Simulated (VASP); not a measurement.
# Y3Sn7 (P1) in VASP: single point with PBE

Aim: the single point of Y3Sn7 with PBE.

Everything below comes from runs of VASP 6.6.1. Logs are shortened: lines on timing, memory, paths and dates and some standing lists are left out, and cuts for length are marked.

## 1. The cell of the first run

The typed cell holds 20 atoms: a = 8.279 Å, b = 8.108 Å, c = 8.587 Å, α = 75.42°, β = 80.50°, γ = 84.98°.

## 2. Single point, PBE

File INCAR:

```
SYSTEM = Y3Sn7
  PREC = Accurate
  ENCUT = 520
  EDIFF = 1E-6
  ISMEAR = 0
  SIGMA = 0.1
  LREAL = Auto
  LASPH = .TRUE.
  NELM = 80
  ALGO = Fast
  ISIF = 2
  LWAVE = .FALSE.
  LCHARG = .FALSE.
  GGA = PE
  NBANDS = 147
  ISYM = 0
```

File KPOINTS:

```
Automatic mesh
0
Gamma
  2 2 2
  0.5 0.5 0.5
```

File POSCAR:

```
Y3Sn7
1.0
    5.4786711729     -2.6967745866     -5.5909362356
    5.1920506909     -2.9730847770      5.4717868106
   -1.7224223048     -8.4077399483      0.2691203657
Y Sn
6 14
Direct
    1.0295975995      0.2026597512      0.4114477534
    0.6152739262      0.8616125741      0.6483198765
    0.8719965395      0.1007660716      0.8258478769
    0.7636800266      0.9577641749      0.2414763472
    0.6443857972      0.4402267034      0.1628901304
    0.3875062349      0.2111949111      0.9363439475
    0.1496085436      0.4294803430      0.6511723502
    0.4602670225      0.6569519669      0.4314822046
    0.2538704848      0.5130789793      0.2285862516
    0.0031426134      0.3000037474      0.0449962218
    0.5533256295      0.8398684172      0.0243138836
    0.3330225339      0.6221621510      0.8556875140
    0.0054703273      0.8046279988      0.6063945817
    0.8520634365      0.5778107545      0.4109058025
    0.6337691520      0.2639708760      0.5448101999
    0.4111836137      0.1001781930      0.3385755320
    0.1569789797      0.9117941469      0.1618266385
    0.9309114287      0.7067248251     -0.0077228973
    0.6972017994      0.4717160498      0.7849390650
    0.2531592377      0.0234829029      0.6959164470
```

Potentials or basis: VASP PAW PBE potentials, release 64 (Y_sv, Sn_d).

Command:

```console
$ cat potpaw_PBE.64/Y_sv/POTCAR potpaw_PBE.64/Sn_d/POTCAR > POTCAR
$ mpirun -np 1 vasp_std > vasp.out
```

OUTCAR:

```text
SYSTEM = Y3Sn7
   PREC = Accurate
   ENCUT = 520
   EDIFF = 1E-6
   ISMEAR = 0
   LREAL = Auto
   LASPH = .TRUE.
   NELM = 80
   ISIF = 2
   GGA = PE
   ISYM = 0

 ion  position               nearest neighbor table
   1  0.030  0.203  0.411-  10 3.09   9 3.18  16 3.20  13 3.25  14 3.26  20 3.28  15 3.33   7 3.39
                             3 3.50  17 3.55   4 3.77   5 4.19
   2  0.615  0.862  0.648-  19 3.14  11 3.15  15 3.17  20 3.17  12 3.17  13 3.20   8 3.25   4 3.42
                            16 3.46  14 3.68   3 3.73   6 4.33
   3  0.872  0.101  0.826-  10 3.14  19 3.18  18 3.19  20 3.23  15 3.31  13 3.42   4 3.45  11 3.47
                             1 3.50   7 3.54   2 3.73  17 3.95   6 4.04
   4  0.764  0.958  0.241-  16 3.10  11 3.11  14 3.14  17 3.22  18 3.37   2 3.42   3 3.45  10 3.46
                             8 3.55   1 3.77   5 3.87  13 3.88  15 4.00
   5  0.644  0.440  0.163-  19 3.15  10 3.18   9 3.22  15 3.22  11 3.23  18 3.26   8 3.34  14 3.39
                            16 3.39   4 3.87  12 3.92   6 3.95   1 4.19
   6  0.388  0.211  0.936-  11 3.16  20 3.23  12 3.23  10 3.24  17 3.24  19 3.35  16 3.38   7 3.44
                            15 3.58   9 3.90   5 3.95   3 4.04   2 4.33
   7  0.150  0.429  0.651-  13 3.12  12 3.24  20 3.27   8 3.32  10 3.33   1 3.39  14 3.42   6 3.44
                             9 3.49   3 3.54  19 3.74
   8  0.460  0.657  0.431-   9 3.11  14 3.24   2 3.25   7 3.32   5 3.34  15 3.36  11 3.42  16 3.48
                             4 3.55  12 3.57
   9  0.254  0.513  0.229-  12 3.07   8 3.11   1 3.18  17 3.19   5 3.22  16 3.44  14 3.49   7 3.49
                            10 3.59  18 3.63  11 3.69   6 3.90
  10  0.003  0.300  0.045-   1 3.09   3 3.14   5 3.18  18 3.23   6 3.24  17 3.27   7 3.33   4 3.46
                             9 3.59  19 3.61
  11  0.553  0.840  0.024-   4 3.11   2 3.15   6 3.16  18 3.21   5 3.23  17 3.35  12 3.36   8 3.42
                             3 3.47   9 3.69
  12  0.333  0.622  0.856-   9 3.07  19 3.17   2 3.17   6 3.23   7 3.24  20 3.25  11 3.36  18 3.41
                             8 3.57  13 3.71   5 3.92
  13  0.005  0.805  0.606-   7 3.12  20 3.13  18 3.17   2 3.20  14 3.24   1 3.25   3 3.42  12 3.71
                            17 3.72  19 3.74   4 3.88
  14  0.852  0.578  0.411-  15 3.12   4 3.14  19 3.18   8 3.24  13 3.24   1 3.26   5 3.39   7 3.42
                            18 3.45   9 3.49   2 3.68
  15  0.634  0.264  0.545-  19 3.10  14 3.12   2 3.17   5 3.22   3 3.31  16 3.31   1 3.33   8 3.36
                             6 3.58  20 3.72   4 4.00
  16  0.411  0.100  0.339-  20 3.06   4 3.10   1 3.20  15 3.31   6 3.38   5 3.39   9 3.44  17 3.44
                             2 3.46   8 3.48
  17  0.157  0.912  0.162-   9 3.19   4 3.22   6 3.24  10 3.27  18 3.32  11 3.35  16 3.44   1 3.55
                            13 3.72   3 3.95
  18  0.931  0.707  0.992-  13 3.17   3 3.19  11 3.21  10 3.23   5 3.26  17 3.32   4 3.37  12 3.41
                            14 3.45   9 3.63  19 3.75
  19  0.697  0.472  0.785-  15 3.10   2 3.14   5 3.15  12 3.17   3 3.18  14 3.18   6 3.35  10 3.61
                            13 3.74   7 3.74  18 3.75
  20  0.253  0.023  0.696-  16 3.06  13 3.13   2 3.17   3 3.23   6 3.23  12 3.25   7 3.27   1 3.28
                            15 3.72

IMPORTANT INFORMATION: All symmetrisations will be switched off!
NOSYMM: (Re-)initialisation of all symmetry stuff for point group C_1.

----------------------------------------------------------------------------------------

                                     Primitive cell

  volume of cell :     549.5433

  direct lattice vectors                    reciprocal lattice vectors
     5.478671173 -2.696774587 -5.590936236     0.082259655 -0.019692741 -0.088754279
     5.192050691 -2.973084777  5.471786811     0.086859206 -0.014840562  0.092273396
    -1.722422305 -8.407739948  0.269120366    -0.057099236 -0.107373786 -0.004161207

  length of vectors
     8.279311504  8.107840302  8.586574137     0.122604147  0.127589747  0.121683065

  position of ions in fractional coordinates (direct lattice)
     0.029597600  0.202659751  0.411447753
     0.615273926  0.861612574  0.648319876
     0.871996540  0.100766072  0.825847877
     0.763680027  0.957764175  0.241476347
     0.644385797  0.440226703  0.162890130
     0.387506235  0.211194911  0.936343947
[... 12 lines left out ...]
     0.697201799  0.471716050  0.784939065
     0.253159238  0.023482903  0.695916447

  ion indices of the primitive-cell ions
   primitive index   ion index
                 1           1
                 2           2
                 3           3
                 4           4
                 5           5
                 6           6
[... 12 lines left out ...]
                19          19
                20          20

----------------------------------------------------------------------------------------

 KPOINTS: Automatic mesh

Automatic generation of k-mesh.
 Grid dimensions read from file:
 generate k-points for:    2    2    2

 Generating k-lattice:

  Cartesian coordinates                     Fractional coordinates (reciprocal lattice)
     0.041129828 -0.009846371 -0.044377139     0.500000000  0.000000000 -0.000000000
     0.043429603 -0.007420281  0.046136698     0.000000000  0.500000000 -0.000000000
    -0.028549618 -0.053686893 -0.002080604     0.000000000 -0.000000000  0.500000000

  Length of vectors
     0.061302074  0.063794874  0.060841532

  Shift w.r.t. Gamma in fractional coordinates (k-lattice)
     0.500000000  0.500000000  0.500000000

 Subroutine IBZKPT returns following result:
 ===========================================

 Found      4 irreducible k-points:

 Following reciprocal coordinates:
            Coordinates               Weight
  0.250000  0.250000  0.250000      2.000000
 -0.250000  0.250000  0.250000      2.000000
  0.250000 -0.250000  0.250000      2.000000
 -0.250000 -0.250000  0.250000      2.000000
   k-points           NKPTS =      4   k-points in BZ     NKDIM =      4   number of bands    NBANDS=    147
   number of dos      NEDOS =    301   number of ions     NIONS =     20
   total plane-waves  NPLWV = 245760
   dimension x,y,z NGX =    64 NGY =   60 NGZ =   64
   dimension x,y,z NGXF=   128 NGYF=  120 NGZF=  128
   ions per type =               6  14
   NGX,Y,Z   is equivalent  to a cutoff of  12.85, 12.30, 12.39 a.u.
   NGXF,Y,Z  is equivalent  to a cutoff of  25.70, 24.61, 24.78 a.u.
 SYSTEM =  Y3Sn7
   PREC   = accura    normal or accurate (medium, high low for compatibility)
   ISTART =      0    job   : 0-new  1-cont  2-samecut
   ICHARG =      2    charge: 1-file 2-atom 10-const
   ISPIN  =      1    spin polarized calculation?
   LNONCOLLINEAR =      F non collinear calculations
   LSORBIT =      F    spin-orbit coupling
   LASPH  =      T    aspherical Exc in radial PAW
   ENCUT  =  520.0 eV  38.22 Ry    6.18 a.u.  15.39 15.08 15.97*2*pi/ulx,y,z
   NELM   =     80;   NELMIN=  2; NELMDL= -5     # of ELM steps
   EDIFF  = 0.1E-05   stopping-criterion for ELM
   LREAL  =      T    real-space projection
   EDIFFG = 0.1E-04   stopping-criterion for IOM
   NSW    =      0    number of steps for IOM
   IBRION =     -1    ionic relax: 0-MD 1-quasi-New 2-CG
   NFREE  =      0    steps in history (QN), initial steepest desc. (CG)
   ISIF   =      2    stress and relaxation
   ISYM   =      0    0-nonsym 1-usesym 2-fastsym
   POTIM  = 0.5000    time-step for ionic-motion
   TEBEG  =    0.0;   TEEND  =   0.0 temperature during run
   PSTRESS=    0.0 pullay stress
   NELECT =     262.0000    total number of electrons
   NUPDOWN=      -1.0000    fix difference up-down
   EMIN   =  10.00;   EMAX   =-10.00  energy-range for DOS
   EFERMI =   0.00;   METHOD = LEGACY
   ISMEAR =     0;   SIGMA  =   0.10  broadening in eV -4-tet -1-fermi 0-gaus
   EFERMI_NEDOS =   21; number of points for ismear=-14 and -15
   IALGO  =     68    algorithm
   IMIX   =      4    mixing-type and parameters
     AMIX     =   0.40;   BMIX     =  1.00
     AMIX_MAG =   1.60;   BMIX_MAG =  1.00
  volume/ion in A,a.u.               =      27.48       185.43
  Fermi-wavevector in a.u.,A,eV,Ry     =   1.278914  2.416797 22.253969  1.635621
  Thomas-Fermi vector in A             =   2.411429
   LORBIT       =      0    0 simple, 1 ext, 2 COOP (PROOUT), +10 PAW based schemes
   GGA     = PE    functional components
   LHFCALC =     F    Hartree Fock is set to
   AEXX    =    0.0000 exact exchange contribution
   IVDW    =     0    specifies the selected vdW correction
   LEPSILON=     F    determine dielectric tensor
   LRPA    =     F    only Hartree local field effects (RPA)
 non-spin polarized calculation
 RMM-DIIS sequential band-by-band and
 Gauss-broadening in eV      SIGMA  =   0.10
  energy-cutoff  :      520.00
  volume of cell :      549.54
 maximum number of plane-waves:     14809
 NGX is ok and might be reduce to    64

 number of electron     262.0000008 magnetization

 Free energy of the ion-electron system (eV)
  ---------------------------------------------------
  ext. energy  EPLUGINS =         0.00000000
  ---------------------------------------------------
  free energy    TOTEN  =      -100.11645969 eV

  energy without entropy =     -100.07489975  energy(sigma->0) =     -100.09567972

 E-fermi :   6.7596     XC(G=0): -10.2318

 val. band max:        6.7178664569   @ k =  -0.2500  -0.2500   0.2500
 cond. band min:       6.8337766023   @ k =   0.2500   0.2500   0.2500
 fundamental gap:      0.1159101454
 Fermi energy:         6.7596154517

 k-point     1 :       0.2500    0.2500    0.2500
  band No.  band energies     occupation
      1     -36.3263      2.00000
      2     -36.1449      2.00000
      3     -36.1127      2.00000
      4     -36.0488      2.00000
      5     -36.0236      2.00000
      6     -35.9960      2.00000
[... 135 lines left out ...]
    142       8.2824      0.00000
    143       8.4723      0.00000

 k-point     2 :      -0.2500    0.2500    0.2500
  band No.  band energies     occupation
      1     -36.3263      2.00000
      2     -36.1449      2.00000
      3     -36.1127      2.00000
      4     -36.0488      2.00000
      5     -36.0236      2.00000
      6     -35.9960      2.00000
[... 135 lines left out ...]
    142       8.3741      0.00000
    143       8.5093      0.00000

 k-point     3 :       0.2500   -0.2500    0.2500
  band No.  band energies     occupation
      1     -36.3263      2.00000
      2     -36.1449      2.00000
      3     -36.1127      2.00000
      4     -36.0488      2.00000
      5     -36.0236      2.00000
      6     -35.9960      2.00000
[... 135 lines left out ...]
    142       8.3679      0.00000
    143       8.4751      0.00000

 k-point     4 :      -0.2500   -0.2500    0.2500
  band No.  band energies     occupation
      1     -36.3263      2.00000
      2     -36.1449      2.00000
      3     -36.1127      2.00000
      4     -36.0488      2.00000
      5     -36.0236      2.00000
      6     -35.9960      2.00000
[... 135 lines left out ...]
    142       8.3264      0.00000
    143       8.5248      0.00000
 [bands above 143 left out]

------------------------ aborting loop because EDIFF is reached ----------------------------------------

  FORCE on cell =-STRESS in cart. coord.  units (eV):
  Direction    XX          YY          ZZ          XY          YZ          ZX
  --------------------------------------------------------------------------------------
  -------------------------------------------------------------------------------------
  Total       -0.0092245     -0.4189799     -0.3154325      0.0231033     -0.1324039     -0.0854881
  in kB       -0.0268938     -1.2215237     -0.9196342      0.0673570     -0.3860196     -0.2492381
  external PRESSURE =      -0.7226839 kB  Pullay stress =       0.0000000 kB

 VOLUME and BASIS-vectors are now :
 -----------------------------------------------------------------------------
  energy-cutoff  :      520.00
  volume of cell :      549.54
      direct lattice vectors                 reciprocal lattice vectors
     5.478671173 -2.696774587 -5.590936236     0.082259655 -0.019692741 -0.088754279
     5.192050691 -2.973084777  5.471786811     0.086859206 -0.014840562  0.092273396
    -1.722422305 -8.407739948  0.269120366    -0.057099236 -0.107373786 -0.004161207

 POSITION                                       TOTAL-FORCE (eV/Angst)
 -----------------------------------------------------------------------------------
      0.50569     -4.14169      1.05416         0.001688      0.020067     -0.019995
      6.72774     -9.67181      1.44908        -0.003228     -0.009352      0.001836
      3.87811     -9.59468     -4.10165        -0.010653     -0.004906     -0.004472
      8.74079     -6.93726      1.03598        -0.002182     -0.007810     -0.013139
      5.53549     -4.41613     -1.15006         0.016626     -0.006117     -0.006996
      1.60677     -9.54545     -0.75892         0.004792     -0.013879     -0.000387
[... 12 lines left out ...]
      4.91692     -9.88221     -1.10564         0.020404     -0.013100      0.015258
      0.31024     -6.60361     -1.09962        -0.018428      0.009897      0.017668
 -----------------------------------------------------------------------------------
    total drift:                               -0.034567     -0.007129     -0.005327

  FREE ENERGIE OF THE ION-ELECTRON SYSTEM (eV)
  ---------------------------------------------------
  free  energy   TOTEN  =      -100.1164596899 eV

  energy  without entropy=     -100.0748997539  energy(sigma->0) =     -100.09567972
```

Wall time 56 min (1 thread of Oxide Virtual Turin-like, shared host); peak memory 0.64 GiB.

Results:

- Free energy: -100.1165 eV
- Pressure: -0.1 GPa
- Largest force: 0.030 eV/Å
- Band gap on the k mesh: zero (bands 131 and 132 overlap by 0.12 eV)

Forces on the atoms (eV/Å):
```
Y    0.002  0.020 -0.020
Y   -0.003 -0.009  0.002
Y   -0.011 -0.005 -0.004
Y   -0.002 -0.008 -0.013
Y    0.017 -0.006 -0.007
Y    0.005 -0.014  0.000
Sn   0.022 -0.004  0.009
Sn  -0.014  0.002  0.004
Sn   0.003 -0.002 -0.005
Sn  -0.013 -0.006  0.003
Sn   0.007  0.018 -0.003
Sn  -0.027 -0.005  0.013
Sn  -0.005  0.024 -0.009
Sn   0.022 -0.006 -0.014
Sn   0.000  0.004 -0.012
Sn   0.000  0.007  0.020
Sn  -0.018 -0.010  0.009
Sn   0.014  0.004 -0.004
Sn   0.020 -0.013  0.015
Sn  -0.018  0.010  0.018
```

Stress tensor (GPa, compression positive):
```
 0.00  0.01 -0.02
 0.01 -0.12 -0.04
-0.02 -0.04 -0.09
```

Caveat: the k points lie up to 0.40 Å⁻¹ apart; spin-orbit coupling is left out, which moves the levels of the heavy elements.

The gap in the log of VASP goes by the Fermi energy; the results here count the filled bands.